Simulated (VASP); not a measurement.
# Al5GaN6 (Cmmm) in VASP: a series of runs

The runs below take Al5GaN6 through single point, relaxation of cell and atoms, with PBE.

Program: VASP 6.6.1. These are calculated values, not measurements. Logs are shortened: lines on timing, memory, paths and dates and some standing lists are left out, and cuts for length are marked.

## Step 1: The cell of the first run

Symmetry: Cmmm, No. 65, orthorhombic system. Conventional cell: a = 4.726 Å, b = 14.179 Å, c = 4.726 Å, α = 90.00°, β = 90.00°, γ = 90.00°. Al (site symmetry m2m) has 6 N at 2.36 Å within 3.1 Å. Al (site symmetry m2m) has 6 N at 2.36 Å within 3.1 Å. Within 3.1 Å of Al (site symmetry mmm) lie 6 N at 2.36 Å. Within 3.1 Å of Ga (site symmetry mmm) lie 6 N at 2.36 Å. Within 3.1 Å of N (site symmetry m2m) lie 5 Al at 2.36 Å and 1 Ga at 2.36 Å. N (site symmetry m2m) has 6 Al at 2.36 Å within 3.1 Å. N (site symmetry mmm) has 4 Al at 2.36 Å and 2 Ga at 2.36 Å within 3.1 Å. N (site symmetry mmm) has 4 Al at 2.36 Å and 2 Ga at 2.36 Å within 3.1 Å.

## Step 2: Single point, PBE

INCAR

```
PREC     = Accurate       # precision mode
ENCUT    = 520            # plane-wave cutoff, eV
EDIFF    = 1E-7           # SCF threshold, eV
ISMEAR   = 0              # smearing method
SIGMA    = 0.1            # smearing width, eV
LREAL    = False          # projectors in reciprocal space
LASPH    = True           # aspherical terms in the spheres
NELM     = 100            # most SCF steps
ALGO     = Normal         # electronic algorithm
ISIF     = 2              # what is computed and relaxed
LWAVE    = False          # write WAVECAR
LCHARG   = False          # write CHGCAR
GGA      = PE             # functional
NBANDS   = 41             # bands
```

KPOINTS

```
regular mesh
0
Gamma
  4 4 4
```

POSCAR

```
Al5GaN6
1.0
    2.3631182100     -7.0893546400      0.0000000000
    2.3631182100      7.0893546400      0.0000000000
    0.0000000000      0.0000000000      4.7262364200
Al Ga N
5 1 6
Direct
    0.3333333300      0.6666666700      0.0000000000
    0.8333333300      0.1666666700      0.5000000000
    0.6666666700      0.3333333300      0.0000000000
    0.1666666700      0.8333333300      0.5000000000
    0.0000000000      0.0000000000      0.0000000000
    0.5000000000      0.5000000000      0.5000000000
    0.6666666700      0.3333333300      0.5000000000
    0.1666666700      0.8333333300      0.0000000000
    0.0000000000      0.0000000000      0.5000000000
    0.5000000000      0.5000000000      0.0000000000
    0.3333333300      0.6666666700      0.5000000000
    0.8333333300      0.1666666700      0.0000000000
```

Potentials or basis: VASP PAW PBE potentials, release 64 (Al, Ga_d, N).

Started as:

```console
$ cat potpaw_PBE.64/Al/POTCAR potpaw_PBE.64/Ga_d/POTCAR potpaw_PBE.64/N/POTCAR > POTCAR
$ mpirun -np 1 vasp_std > vasp.out
```

OUTCAR:

```text
PREC = Accurate
   ENCUT = 520
   EDIFF = 1E-7
   ISMEAR = 0
   LREAL = False
   LASPH = True
   NELM = 100
   ISIF = 2
   GGA = PE

 ion  position               nearest neighbor table
   1  0.333  0.667  0.000-   8 2.36  11 2.36  12 2.36  11 2.36  12 2.36  10 2.36   4 3.34   3 3.34
                             3 3.34   4 3.34   2 3.34   2 3.34   2 3.34   2 3.34   5 3.34   5 3.34
   2  0.833  0.167  0.500-   7 2.36  11 2.36  12 2.36  12 2.36  11 2.36   9 2.36   3 3.34   4 3.34
                             4 3.34   3 3.34   1 3.34   1 3.34   1 3.34   1 3.34   5 3.34   5 3.34
   3  0.667  0.333  0.000-  12 2.36   8 2.36   7 2.36   7 2.36   8 2.36  10 2.36   2 3.34   1 3.34
                             1 3.34   2 3.34   4 3.34   4 3.34   4 3.34   4 3.34   5 3.34   5 3.34
   4  0.167  0.833  0.500-  11 2.36   8 2.36   7 2.36   8 2.36   7 2.36   9 2.36   1 3.34   2 3.34
                             2 3.34   1 3.34   3 3.34   3 3.34   3 3.34   3 3.34   5 3.34   5 3.34
   5  0.000  0.000  0.000-   9 2.36  10 2.36   9 2.36  10 2.36   8 2.36  12 2.36   2 3.34   4 3.34
                             2 3.34   4 3.34   3 3.34   3 3.34   1 3.34   1 3.34
   6  0.500  0.500  0.500-
   7  0.667  0.333  0.500-   2 2.36   3 2.36   4 2.36   3 2.36   4 2.36
   8  0.167  0.833  0.000-   1 2.36   3 2.36   4 2.36   4 2.36   3 2.36   5 2.36
   9  0.000  0.000  0.500-   5 2.36   5 2.36   2 2.36   4 2.36
  10  0.500  0.500  0.000-   5 2.36   5 2.36   1 2.36   3 2.36
  11  0.333  0.667  0.500-   4 2.36   2 2.36   1 2.36   1 2.36   2 2.36
  12  0.833  0.167  0.000-   3 2.36   2 2.36   1 2.36   2 2.36   1 2.36   5 2.36

  LATTYP: Found a base centered orthorhombic cell.
 ALAT       =     4.7262364200
 B/A-ratio  =     3.0000000042
 C/A-ratio  =     1.0000000000

  Lattice vectors:

 A1 = (   2.3631182100,  -7.0893546400,   0.0000000000)
 A2 = (   2.3631182100,   7.0893546400,   0.0000000000)
 A3 = (   0.0000000000,   0.0000000000,   4.7262364200)

Analysis of symmetry for initial positions (statically):
=====================================================================
 Subroutine PRICEL returns:
 Original cell was already a primitive cell.

 Routine SETGRP: Setting up the symmetry group for a
 base centered orthorhombic supercell.

 Subroutine GETGRP returns: Found  8 space group operations
 (whereof  8 operations were pure point group operations)
 out of a pool of  8 trial point group operations.

The static configuration has the point symmetry D_2h.

Analysis of symmetry for dynamics (positions and initial velocities):
=====================================================================
 Subroutine PRICEL returns:
 Original cell was already a primitive cell.

 Routine SETGRP: Setting up the symmetry group for a
 base centered orthorhombic supercell.

 Subroutine GETGRP returns: Found  8 space group operations
 (whereof  8 operations were pure point group operations)
 out of a pool of  8 trial point group operations.

The dynamic configuration has the point symmetry D_2h.

 Subroutine INISYM returns: Found  8 space group operations
 (whereof  8 operations are pure point group operations),
 and found     1 'primitive' translations

----------------------------------------------------------------------------------------

                                     Primitive cell

  volume of cell :     158.3571

  direct lattice vectors                    reciprocal lattice vectors
     2.363118210 -7.089354640  0.000000000     0.211584845 -0.070528282  0.000000000
     2.363118210  7.089354640  0.000000000     0.211584845  0.070528282  0.000000000
     0.000000000  0.000000000  4.726236420     0.000000000  0.000000000  0.211584845

  length of vectors
     7.472835933  7.472835933  4.726236420     0.223030009  0.223030009  0.211584845

  position of ions in fractional coordinates (direct lattice)
     0.333333330  0.666666670  0.000000000
     0.833333330  0.166666670  0.500000000
     0.666666670  0.333333330  0.000000000
     0.166666670  0.833333330  0.500000000
     0.000000000  0.000000000  0.000000000
     0.500000000  0.500000000  0.500000000
     0.666666670  0.333333330  0.500000000
     0.166666670  0.833333330  0.000000000
     0.000000000  0.000000000  0.500000000
     0.500000000  0.500000000  0.000000000
     0.333333330  0.666666670  0.500000000
     0.833333330  0.166666670  0.000000000

  ion indices of the primitive-cell ions
   primitive index   ion index
                 1           1
                 2           2
                 3           3
                 4           4
                 5           5
                 6           6
                 7           7
                 8           8
                 9           9
                10          10
                11          11
                12          12

----------------------------------------------------------------------------------------

 KPOINTS: regular mesh

Automatic generation of k-mesh.
 Grid dimensions read from file:
 generate k-points for:    4    4    4

 Generating k-lattice:

  Cartesian coordinates                     Fractional coordinates (reciprocal lattice)
     0.052896211 -0.017632070  0.000000000     0.250000000 -0.000000000  0.000000000
     0.052896211  0.017632070  0.000000000    -0.000000000  0.250000000  0.000000000
     0.000000000  0.000000000  0.052896211     0.000000000  0.000000000  0.250000000

  Length of vectors
     0.055757502  0.055757502  0.052896211

  Shift w.r.t. Gamma in fractional coordinates (k-lattice)
     0.000000000  0.000000000  0.000000000

 Subroutine IBZKPT returns following result:
 ===========================================

 Found     21 irreducible k-points:

 Following reciprocal coordinates:
            Coordinates               Weight
  0.000000  0.000000  0.000000      1.000000
  0.250000 -0.000000  0.000000      4.000000
  0.500000 -0.000000  0.000000      2.000000
  0.250000  0.250000  0.000000      2.000000
  0.500000  0.250000  0.000000      4.000000
 -0.250000  0.250000  0.000000      2.000000
[... 13 lines left out ...]
 -0.250000  0.250000  0.500000      2.000000
  0.500000  0.500000  0.500000      1.000000
   k-points           NKPTS =     21   k-points in BZ     NKDIM =     21   number of bands    NBANDS=     41
   number of dos      NEDOS =    301   number of ions     NIONS =     12
   total plane-waves  NPLWV = 112896
   dimension x,y,z NGX =    56 NGY =   56 NGZ =   36
   dimension x,y,z NGXF=   112 NGYF=  112 NGZF=   72
   ions per type =               5   1   6
   NGX,Y,Z   is equivalent  to a cutoff of  12.46, 12.46, 12.66 a.u.
   NGXF,Y,Z  is equivalent  to a cutoff of  24.92, 24.92, 25.33 a.u.
 SYSTEM =  unknown system
   PREC   = accura    normal or accurate (medium, high low for compatibility)
   ISTART =      0    job   : 0-new  1-cont  2-samecut
   ICHARG =      2    charge: 1-file 2-atom 10-const
   ISPIN  =      1    spin polarized calculation?
   LNONCOLLINEAR =      F non collinear calculations
   LSORBIT =      F    spin-orbit coupling
   LASPH  =      T    aspherical Exc in radial PAW
   ENCUT  =  520.0 eV  38.22 Ry    6.18 a.u.  13.89 13.89  8.79*2*pi/ulx,y,z
   NELM   =    100;   NELMIN=  2; NELMDL= -5     # of ELM steps
   EDIFF  = 0.1E-06   stopping-criterion for ELM
   LREAL  =      F    real-space projection
   EDIFFG = 0.1E-05   stopping-criterion for IOM
   NSW    =      0    number of steps for IOM
   IBRION =     -1    ionic relax: 0-MD 1-quasi-New 2-CG
   NFREE  =      0    steps in history (QN), initial steepest desc. (CG)
   ISIF   =      2    stress and relaxation
   ISYM   =      2    0-nonsym 1-usesym 2-fastsym
   POTIM  = 0.5000    time-step for ionic-motion
   TEBEG  =    0.0;   TEEND  =   0.0 temperature during run
   PSTRESS=    0.0 pullay stress
   NELECT =      58.0000    total number of electrons
   NUPDOWN=      -1.0000    fix difference up-down
   EMIN   =  10.00;   EMAX   =-10.00  energy-range for DOS
   EFERMI =   0.00;   METHOD = LEGACY
   ISMEAR =     0;   SIGMA  =   0.10  broadening in eV -4-tet -1-fermi 0-gaus
   EFERMI_NEDOS =   21; number of points for ismear=-14 and -15
   IALGO  =     38    algorithm
   IMIX   =      4    mixing-type and parameters
     AMIX     =   0.40;   BMIX     =  1.00
     AMIX_MAG =   1.60;   BMIX_MAG =  1.00
  volume/ion in A,a.u.               =      13.20        89.05
  Fermi-wavevector in a.u.,A,eV,Ry     =   1.171309  2.213454 18.666727  1.371966
  Thomas-Fermi vector in A             =   2.307755
   LORBIT       =      0    0 simple, 1 ext, 2 COOP (PROOUT), +10 PAW based schemes
   GGA     = PE    functional components
   LHFCALC =     F    Hartree Fock is set to
   AEXX    =    0.0000 exact exchange contribution
   IVDW    =     0    specifies the selected vdW correction
   LEPSILON=     F    determine dielectric tensor
   LRPA    =     F    only Hartree local field effects (RPA)
 non-spin polarized calculation
 Gauss-broadening in eV      SIGMA  =   0.10
  energy-cutoff  :      520.00
  volume of cell :      158.36
 maximum number of plane-waves:      4315
   NGX = 27   NGY = 27   NGZ = 17

 number of electron      57.9999992 magnetization

 Free energy of the ion-electron system (eV)
  ---------------------------------------------------
  ext. energy  EPLUGINS =         0.00000000
  ---------------------------------------------------
  free energy    TOTEN  =       -73.29569264 eV

  energy without entropy =      -73.29067373  energy(sigma->0) =      -73.29318319

 E-fermi :   4.8951     XC(G=0): -10.4391

 val. band max:        4.7966247282   @ k =   0.5000   0.2500   0.0000
 cond. band min:       5.0164463475   @ k =   0.5000   0.5000   0.0000
 fundamental gap:      0.2198216193
 Fermi energy:         4.8951223437

 k-point     1 :       0.0000    0.0000    0.0000
  band No.  band energies     occupation
      1      -9.4260      2.00000
      2      -9.3924      2.00000
      3      -9.3409      2.00000
      4      -9.1878      2.00000
      5      -9.1878      2.00000
      6      -9.1865      2.00000
[... 913 lines left out ...]
     40      12.3068      0.00000
     41      12.5477      0.00000

------------------------ aborting loop because EDIFF is reached ----------------------------------------

  FORCE on cell =-STRESS in cart. coord.  units (eV):
  Direction    XX          YY          ZZ          XY          YZ          ZX
  --------------------------------------------------------------------------------------
  -------------------------------------------------------------------------------------
  Total      -41.2002955    -41.0254708    -41.2352206      0.0000000      0.0000000      0.0000000
  in kB     -416.8437805   -415.0749921   -417.1971355      0.0000000      0.0000000      0.0000000
  external PRESSURE =    -416.3719694 kB  Pullay stress =       0.0000000 kB

 VOLUME and BASIS-vectors are now :
 -----------------------------------------------------------------------------
  energy-cutoff  :      520.00
  volume of cell :      158.36
      direct lattice vectors                 reciprocal lattice vectors
     2.363118210 -7.089354640  0.000000000     0.211584845 -0.070528282  0.000000000
     2.363118210  7.089354640  0.000000000     0.211584845  0.070528282  0.000000000
     0.000000000  0.000000000  4.726236420     0.000000000  0.000000000  0.211584845

 POSITION                                       TOTAL-FORCE (eV/Angst)
 -----------------------------------------------------------------------------------
      2.36312      2.36312      0.00000        -0.000000     -0.007659      0.000000
      2.36312     -4.72624      2.36312        -0.000000     -0.040368     -0.000000
      2.36312     -2.36312      0.00000        -0.000000      0.007659      0.000000
      2.36312      4.72624      2.36312        -0.000000      0.040368      0.000000
      0.00000      0.00000      0.00000        -0.000000      0.000000      0.000000
      2.36312      0.00000      2.36312        -0.000000      0.000000      0.000000
      2.36312     -2.36312      2.36312        -0.000000     -0.404834      0.000000
      2.36312      4.72624      0.00000        -0.000000      0.005544      0.000000
      0.00000      0.00000      2.36312        -0.000000      0.000000      0.000000
      2.36312      0.00000      0.00000         0.000000      0.000000      0.000000
      2.36312      2.36312      2.36312        -0.000000      0.404834      0.000000
      2.36312     -4.72624      0.00000        -0.000000     -0.005544      0.000000
 -----------------------------------------------------------------------------------
    total drift:                                0.000000      0.000000      0.000000

  FREE ENERGIE OF THE ION-ELECTRON SYSTEM (eV)
  ---------------------------------------------------
  free  energy   TOTEN  =       -73.2956926419 eV

  energy  without entropy=      -73.2906737330  energy(sigma->0) =      -73.29318319
```

It took 2.5 min on 1 thread of AMD EPYC 9R45 (Zen 5), shared host; peak memory 0.36 GiB.

Results:

| Quantity | Value |
| --- | --- |
| Free energy | -73.2957 eV |
| Pressure | -41.6 GPa |
| Largest force | 0.405 eV/Å |
| Band gap on the k mesh | zero (bands 29 and 30 overlap by 0.03 eV) |

Forces in eV/Å, atoms in the order of the input:
```
Al   0.000 -0.008  0.000
Al   0.000 -0.040  0.000
Al   0.000  0.008  0.000
Al   0.000  0.040  0.000
Al   0.000  0.000  0.000
Ga   0.000  0.000  0.000
N    0.000 -0.405  0.000
N    0.000  0.006  0.000
N    0.000  0.000  0.000
N    0.000  0.000  0.000
N    0.000  0.405  0.000
N    0.000 -0.006  0.000
```

Stress tensor (GPa, compression positive):
```
-41.68   0.00   0.00
  0.00 -41.51   0.00
  0.00   0.00 -41.72
```

Levels at points of the mesh, in eV from the Fermi level:
| k point | band 26 | band 27 | band 28 | band 29 | band 30 | band 31 | band 32 | band 33 |
| --- | --- | --- | --- | --- | --- | --- | --- | --- |
| (0.00, 0.00, 0.00) | -1.49 | -0.13 | -0.13 | -0.13 | -0.13 | 0.58 | 1.88 | 2.27 |
| (0.50, 0.00, 0.00) | -0.90 | -0.85 | -0.62 | -0.43 | 3.05 | 3.56 | 3.83 | 4.03 |
| (0.50, 0.50, 0.00) | -0.65 | -0.65 | -0.62 | -0.62 | 0.12 | 0.84 | 2.56 | 2.80 |
| (0.00, 0.00, 0.50) | -1.10 | -1.08 | -1.08 | -1.00 | 2.79 | 3.23 | 3.95 | 4.43 |
| (0.50, 0.00, 0.50) | -0.55 | -0.55 | -0.39 | -0.12 | 3.49 | 3.49 | 4.54 | 4.74 |
| (0.50, 0.50, 0.50) | -0.61 | -0.61 | -0.60 | -0.33 | 3.29 | 3.92 | 4.23 | 4.37 |

Caveat: the cell stands under tension; semilocal functionals underestimate gaps, and a narrow one can read as zero.

## Step 3: Single point, PBE

This run uses another cell than the first one, of 8.66 Å³/atom.

INCAR

```
PREC = Accurate
ENCUT = 520
EDIFF = 1E-7
ISMEAR = 0
SIGMA = 0.1
LREAL = F
LASPH = T
NELM = 100
ALGO = Normal
ISIF = 2
LWAVE = F
LCHARG = F
GGA = PE
NBANDS = 41
```

KPOINTS

```
Automatic mesh
0
Gamma
  4 4 4
```

POSCAR

```
Al5GaN6
1.0
    2.0535683033     -6.1607581313      0.0000000000
    2.0535683033      6.1607581313      0.0000000000
    0.0000000000      0.0000000000      4.1058189991
Al Ga N
5 1 6
Direct
    0.3323572395      0.6676427605      0.0000000000
    0.8333683511      0.1666316489      0.5000000000
    0.6676427605      0.3323572395      0.0000000000
    0.1666316489      0.8333683511      0.5000000000
    0.0000000000      0.0000000000      0.0000000000
    0.5000000000      0.5000000000      0.5000000000
    0.6702811232      0.3297188768      0.5000000000
    0.1659184410      0.8340815590      0.0000000000
    0.0000000000      0.0000000000      0.5000000000
    0.5000000000      0.5000000000      0.0000000000
    0.3297188768      0.6702811232      0.5000000000
    0.8340815590      0.1659184410      0.0000000000
```

Potentials or basis: VASP PAW PBE potentials, release 64 (Al, Ga_d, N).

Started as:

```console
$ cat potpaw_PBE.64/Al/POTCAR potpaw_PBE.64/Ga_d/POTCAR potpaw_PBE.64/N/POTCAR > POTCAR
$ mpirun -np 1 vasp_std > vasp.out
```

Wall time 75 s (1 thread of AMD EPYC 9R45 (Zen 5), shared host); peak memory 0.26 GiB.

Results (log left out):

- Free energy: -83.6778 eV
- Pressure: 0.0 GPa
- Largest force: 0.028 eV/Å
- Band gap on the k mesh: 2.77 eV (least direct gap 3.03 eV)

Forces in eV/Å, atoms in the order of the input:
```
Al   0.000  0.004  0.000
Al   0.000  0.008  0.000
Al   0.000 -0.004  0.000
Al   0.000 -0.008  0.000
Al   0.000  0.000  0.000
Ga   0.000  0.000  0.000
N    0.000 -0.028  0.000
N    0.000  0.001  0.000
N    0.000  0.000  0.000
N    0.000  0.000  0.000
N    0.000  0.028  0.000
N    0.000 -0.001  0.000
```

Levels at points of the mesh, in eV from the valence-band top:
| k point | band 26 | band 27 | band 28 | band 29 | band 30 | band 31 | band 32 | band 33 |
| --- | --- | --- | --- | --- | --- | --- | --- | --- |
| (0.00, 0.00, 0.00) | -2.16 | -0.07 | -0.06 | -0.06 | 2.97 | 4.67 | 5.34 | 5.76 |
| (0.50, 0.00, 0.00) | -1.36 | -1.30 | -1.10 | -0.60 | 6.40 | 7.40 | 7.57 | 7.59 |
| (0.50, 0.50, 0.00) | -1.01 | -1.01 | -0.79 | -0.77 | 2.77 | 4.14 | 5.71 | 5.79 |
| (0.00, 0.00, 0.50) | -1.63 | -1.53 | -1.53 | -1.40 | 6.14 | 7.10 | 7.34 | 7.35 |
| (0.50, 0.00, 0.50) | -0.98 | -0.98 | -0.65 | 0.00 | 5.70 | 5.75 | 7.30 | 7.38 |
| (0.50, 0.50, 0.50) | -1.06 | -1.02 | -1.01 | -0.38 | 6.57 | 7.54 | 8.25 | 8.34 |

[end of part 1 of 2]

The gap in the log of VASP goes by the Fermi energy; the results here count the filled bands.